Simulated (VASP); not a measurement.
# BeTe (Imm2) in VASP: single point with PBEsol

Aim: the single point of BeTe with PBEsol.

Program: VASP 6.6.1. These are calculated values, not measurements. Logs are shortened: lines on timing, memory, paths and dates and some standing lists are left out, and cuts for length are marked.

### Step 1. The cell of the first run

It takes space group Imm2 (No. 44, orthorhombic). The conventional cell has a = 3.962 Å, b = 4.003 Å, c = 5.583 Å, α = 90.00°, β = 90.00°, γ = 90.00°. Within 3.2 Å of Be (site symmetry mm2) lie 4 Te at 2.43 to 2.44 Å. Te (site symmetry mm2) has 4 Be at 2.43 to 2.44 Å within 3.2 Å.

### Step 2. Single point, PBEsol

File INCAR:

```
PREC = Accurate
ENCUT = 600
EDIFF = 1E-6
ISMEAR = 0
SIGMA = 0.01
LREAL = F
LASPH = T
NELM = 120
ALGO = Normal
ISIF = 2
LWAVE = F
LCHARG = F
GGA = PS
NBANDS = 11
GGA_COMPAT = F
```

File KPOINTS:

```
Automatic mesh
0
Gamma
  4 4 4
```

File POSCAR:

```
BeTe
1.0
    0.0144556569      2.8161172851      2.7913354892
    2.8161172851      0.0144556569      2.7913354892
    2.8305729420      2.8305729420      0.0000000000
Be Te
1 1
Direct
    0.0006588792      0.0006588792     -0.0006588792
    0.2493411208      0.2493411208      0.2506588792
```

Potentials or basis: VASP PAW PBE potentials, release 64 (Be, Te).

The run is started by

```sh
$ cat potpaw_PBE.64/Be/POTCAR potpaw_PBE.64/Te/POTCAR > POTCAR
$ mpirun -np 1 vasp_std > vasp.out
```

OUTCAR:

```text
PREC = Accurate
   ENCUT = 600
   EDIFF = 1E-6
   ISMEAR = 0
   LREAL = F
   LASPH = T
   NELM = 120
   ISIF = 2
   GGA = PS

 ion  position               nearest neighbor table
   1  0.001  0.001  0.999-   2 2.43   2 2.43   2 2.44   2 2.44
   2  0.249  0.249  0.251-   1 2.43   1 2.43   1 2.44   1 2.44

  LATTYP: Found a body centered orthorhombic cell.
 ALAT       =     3.9621478718
 B/A-ratio  =     1.0103193453
 C/A-ratio  =     1.4090011678

  Lattice vectors:

 A1 = (   2.8161172851,   0.0144556569,  -2.7913354892)
 A2 = (  -2.8161172851,  -0.0144556569,  -2.7913354892)
 A3 = (   0.0144556569,   2.8161172851,   2.7913354892)

Analysis of symmetry for initial positions (statically):
=====================================================================
 Subroutine PRICEL returns:
 Original cell was already a primitive cell.

 Routine SETGRP: Setting up the symmetry group for a
 body centered orthorhombic supercell.

 Subroutine GETGRP returns: Found  4 space group operations
 (whereof  4 operations were pure point group operations)
 out of a pool of  8 trial point group operations.

The static configuration has the point symmetry C_2v.

Analysis of symmetry for dynamics (positions and initial velocities):
=====================================================================
 Subroutine PRICEL returns:
 Original cell was already a primitive cell.

 Routine SETGRP: Setting up the symmetry group for a
 body centered orthorhombic supercell.

 Subroutine GETGRP returns: Found  4 space group operations
 (whereof  4 operations were pure point group operations)
 out of a pool of  8 trial point group operations.

The dynamic configuration has the point symmetry C_2v.

 Subroutine INISYM returns: Found  4 space group operations
 (whereof  4 operations are pure point group operations),
 and found     1 'primitive' translations

----------------------------------------------------------------------------------------

                                     Primitive cell

  volume of cell :      44.2723

  direct lattice vectors                    reciprocal lattice vectors
     0.014455657  2.816117285  2.791335489    -0.178465520  0.178465520  0.179125727
     2.816117285  0.014455657  2.791335489     0.178465520 -0.178465520  0.179125727
     2.830572942  2.830572942  0.000000000     0.176642683  0.176642683 -0.179125727

  length of vectors
     3.965132954  3.965132954  4.003034644     0.309492989  0.309492989  0.307394374

  position of ions in fractional coordinates (direct lattice)
     0.000658879  0.000658879  0.999341121
     0.249341121  0.249341121  0.250658879

  ion indices of the primitive-cell ions
   primitive index   ion index
                 1           1
                 2           2

----------------------------------------------------------------------------------------

 KPOINTS: Automatic mesh

Automatic generation of k-mesh.
 Grid dimensions read from file:
 generate k-points for:    4    4    4

 Generating k-lattice:

  Cartesian coordinates                     Fractional coordinates (reciprocal lattice)
    -0.044616380  0.044616380  0.044781432     0.250000000  0.000000000  0.000000000
     0.044616380 -0.044616380  0.044781432     0.000000000  0.250000000  0.000000000
     0.044160671  0.044160671 -0.044781432     0.000000000  0.000000000  0.250000000

  Length of vectors
     0.077373247  0.077373247  0.076848594

  Shift w.r.t. Gamma in fractional coordinates (k-lattice)
     0.000000000  0.000000000  0.000000000

 Subroutine IBZKPT returns following result:
 ===========================================

 Found     18 irreducible k-points:

 Following reciprocal coordinates:
            Coordinates               Weight
  0.000000  0.000000  0.000000      1.000000
  0.250000  0.000000  0.000000      4.000000
  0.500000  0.000000  0.000000      2.000000
  0.250000  0.250000  0.000000      2.000000
  0.500000  0.250000  0.000000      4.000000
 -0.250000  0.250000  0.000000      2.000000
[... 10 lines left out ...]
  0.250000  0.250000  0.500000      2.000000
 -0.250000  0.250000  0.500000      2.000000
   k-points           NKPTS =     18   k-points in BZ     NKDIM =     18   number of bands    NBANDS=     11
   number of dos      NEDOS =    301   number of ions     NIONS =      2
   total plane-waves  NPLWV =  32768
   dimension x,y,z NGX =    32 NGY =   32 NGZ =   32
   dimension x,y,z NGXF=    64 NGYF=   64 NGZF=   64
   ions per type =               1   1
   NGX,Y,Z   is equivalent  to a cutoff of  13.42, 13.42, 13.29 a.u.
   NGXF,Y,Z  is equivalent  to a cutoff of  26.83, 26.83, 26.58 a.u.
 SYSTEM =  unknown system
   PREC   = accura    normal or accurate (medium, high low for compatibility)
   ISTART =      0    job   : 0-new  1-cont  2-samecut
   ICHARG =      2    charge: 1-file 2-atom 10-const
   ISPIN  =      1    spin polarized calculation?
   LNONCOLLINEAR =      F non collinear calculations
   LSORBIT =      F    spin-orbit coupling
   LASPH  =      T    aspherical Exc in radial PAW
   ENCUT  =  600.0 eV  44.10 Ry    6.64 a.u.   7.92  7.92  8.00*2*pi/ulx,y,z
   NELM   =    120;   NELMIN=  2; NELMDL= -5     # of ELM steps
   EDIFF  = 0.1E-05   stopping-criterion for ELM
   LREAL  =      F    real-space projection
   EDIFFG = 0.1E-04   stopping-criterion for IOM
   NSW    =      0    number of steps for IOM
   IBRION =     -1    ionic relax: 0-MD 1-quasi-New 2-CG
   NFREE  =      0    steps in history (QN), initial steepest desc. (CG)
   ISIF   =      2    stress and relaxation
   ISYM   =      2    0-nonsym 1-usesym 2-fastsym
   POTIM  = 0.5000    time-step for ionic-motion
   TEBEG  =    0.0;   TEEND  =   0.0 temperature during run
   PSTRESS=    0.0 pullay stress
   NELECT =       8.0000    total number of electrons
   NUPDOWN=      -1.0000    fix difference up-down
   EMIN   =  10.00;   EMAX   =-10.00  energy-range for DOS
   EFERMI =   0.00;   METHOD = LEGACY
   ISMEAR =     0;   SIGMA  =   0.01  broadening in eV -4-tet -1-fermi 0-gaus
   EFERMI_NEDOS =   21; number of points for ismear=-14 and -15
   IALGO  =     38    algorithm
   IMIX   =      4    mixing-type and parameters
     AMIX     =   0.40;   BMIX     =  1.00
     AMIX_MAG =   1.60;   BMIX_MAG =  1.00
  volume/ion in A,a.u.               =      22.14       149.38
  Fermi-wavevector in a.u.,A,eV,Ry     =   0.925538  1.749013 11.655024  0.856620
  Thomas-Fermi vector in A             =   2.051403
   LORBIT       =      0    0 simple, 1 ext, 2 COOP (PROOUT), +10 PAW based schemes
   GGA     = PS    functional components
   LHFCALC =     F    Hartree Fock is set to
   AEXX    =    0.0000 exact exchange contribution
   IVDW    =     0    specifies the selected vdW correction
   LEPSILON=     F    determine dielectric tensor
   LRPA    =     F    only Hartree local field effects (RPA)
 non-spin polarized calculation
 Gauss-broadening in eV      SIGMA  =   0.01
  energy-cutoff  :      600.00
  volume of cell :       44.27
 maximum number of plane-waves:      1492
   NGX = 15   NGY = 15   NGZ = 15

 number of electron       8.0000000 magnetization

 Free energy of the ion-electron system (eV)
  ---------------------------------------------------
  ext. energy  EPLUGINS =         0.00000000
  ---------------------------------------------------
  free energy    TOTEN  =        -8.13189619 eV

  energy without entropy =       -8.13189619  energy(sigma->0) =       -8.13189619

 E-fermi :   5.2719     XC(G=0):  -9.2250

 val. band max:        5.1549312085   @ k =   0.0000   0.0000   0.0000
 cond. band min:       6.8965135367   @ k =   0.5000   0.5000   0.0000
 fundamental gap:      1.7415823282
 Fermi energy:         5.2718845970

 k-point     1 :       0.0000    0.0000    0.0000
  band No.  band energies     occupation
      1      -7.2652      2.00000
      2       5.0683      2.00000
      3       5.1504      2.00000
      4       5.1549      2.00000
      5       8.6604      0.00000
      6       8.6659      0.00000
      7       8.7581      0.00000
      8       8.9398      0.00000
      9      13.3182      0.00000
     10      15.2863      0.00000
     11      15.4580      0.00000

 k-point     2 :       0.2500    0.0000    0.0000
  band No.  band energies     occupation
      1      -6.6932      2.00000
      2       1.7657      2.00000
      3       4.3682      2.00000
      4       4.4617      2.00000
      5       8.3656      0.00000
      6       9.5394      0.00000
      7       9.6090      0.00000
      8      12.1471      0.00000
      9      14.0237      0.00000
     10      14.0322      0.00000
     11      14.1590      0.00000

 k-point     3 :       0.5000    0.0000    0.0000
  band No.  band energies     occupation
      1      -5.8717      2.00000
      2      -0.5115      2.00000
      3       3.8967      2.00000
      4       3.9967      2.00000
      5       8.1253      0.00000
      6       9.5960      0.00000
      7       9.6954      0.00000
      8      12.7495      0.00000
      9      16.0079      0.00000
     10      16.5927      0.00000
     11      16.6744      0.00000

 k-point     4 :       0.2500    0.2500    0.0000
  band No.  band energies     occupation
      1      -6.4979      2.00000
      2       2.2176      2.00000
      3       3.3211      2.00000
      4       3.4315      2.00000
      5       7.6126      0.00000
      6       9.4362      0.00000
      7      11.5657      0.00000
      8      11.5911      0.00000
      9      13.8313      0.00000
     10      15.8588      0.00000
     11      16.2783      0.00000
[... 155 lines left out ...]
 k-point    16 :       0.5000   -0.0000    0.5000
  band No.  band energies     occupation
      1      -5.3998      2.00000
      2      -0.0767      2.00000
      3       2.4406      2.00000
      4       2.4562      2.00000
      5       6.9629      0.00000
      6       7.7371      0.00000
      7      14.8447      0.00000
      8      14.8844      0.00000
      9      16.6524      0.00000
     10      18.0953      0.00000
     11      18.5423      0.00000

 k-point    17 :       0.2500    0.2500    0.5000
  band No.  band energies     occupation
      1      -5.9873      2.00000
      2       0.7246      2.00000
      3       1.8989      2.00000
      4       3.8949      2.00000
      5       8.8113      0.00000
      6      10.6639      0.00000
      7      11.3072      0.00000
      8      11.8273      0.00000
      9      13.5131      0.00000
     10      14.7442      0.00000
     11      17.4278      0.00000

 k-point    18 :      -0.2500    0.2500    0.5000
  band No.  band energies     occupation
      1      -5.3620      2.00000
      2       0.4885      2.00000
      3       1.3423      2.00000
      4       1.8275      2.00000
      5      10.3595      0.00000
      6      10.6543      0.00000
      7      10.7166      0.00000
      8      11.4034      0.00000
      9      15.9459      0.00000
     10      16.7243      0.00000
     11      17.8912      0.00000

------------------------ aborting loop because EDIFF is reached ----------------------------------------

  FORCE on cell =-STRESS in cart. coord.  units (eV):
  Direction    XX          YY          ZZ          XY          YZ          ZX
  --------------------------------------------------------------------------------------
  -------------------------------------------------------------------------------------
  Total        0.0577331      0.0577331      0.1994271     -0.1414764      0.0000000      0.0000000
  in kB        2.0893114      2.0893114      7.2170984     -5.1199134      0.0000000      0.0000000
  external PRESSURE =       3.7985737 kB  Pullay stress =       0.0000000 kB

 VOLUME and BASIS-vectors are now :
 -----------------------------------------------------------------------------
  energy-cutoff  :      600.00
  volume of cell :       44.27
      direct lattice vectors                 reciprocal lattice vectors
     0.014455657  2.816117285  2.791335489    -0.178465520  0.178465520  0.179125727
     2.816117285  0.014455657  2.791335489     0.178465520 -0.178465520  0.179125727
     2.830572942  2.830572942  0.000000000     0.176642683  0.176642683 -0.179125727

 POSITION                                       TOTAL-FORCE (eV/Angst)
 -----------------------------------------------------------------------------------
      2.83057      2.83057      0.00368         0.000000      0.000000     -0.001388
      1.41529      1.41529      1.39199         0.000000      0.000000      0.001388
 -----------------------------------------------------------------------------------
    total drift:                                0.000000      0.000000     -0.000140

  FREE ENERGIE OF THE ION-ELECTRON SYSTEM (eV)
  ---------------------------------------------------
  free  energy   TOTEN  =        -8.1318961896 eV

  energy  without entropy=       -8.1318961896  energy(sigma->0) =       -8.13189619
```

It took 7.2 s on 1 thread of Intel Xeon Platinum 8259CL at 2.50GHz (Skylake/Cascade Lake), shared host; peak memory 0.18 GiB.

What came out:

* Free energy: -8.1319 eV
* Pressure: 0.4 GPa
* Band gap on the k mesh: 1.74 eV (least direct gap 3.51 eV)

Levels at points of the mesh, in eV from the valence-band top:
```csv
k point,band 2,band 3,band 4,band 5,band 6,band 7
"(0.00, 0.00, 0.00)",-0.09,0.00,0.00,3.51,3.51,3.60
"(0.50, 0.00, 0.00)",-5.67,-1.26,-1.16,2.97,4.44,4.54
"(0.50, 0.50, 0.00)",-5.18,-2.83,-2.71,1.74,2.52,9.70
"(0.00, 0.00, 0.50)",-5.68,-1.18,-1.13,3.06,4.52,4.54
"(0.50, 0.00, 0.50)",-5.23,-2.71,-2.70,1.81,2.58,9.69
```

Caveat: the k points lie up to 0.49 Å⁻¹ apart; the PAW data sets were made with another functional, which shifts forces and pressure a little; spin-orbit coupling is left out, which moves the levels of the heavy elements. A k mesh can miss the band edges.
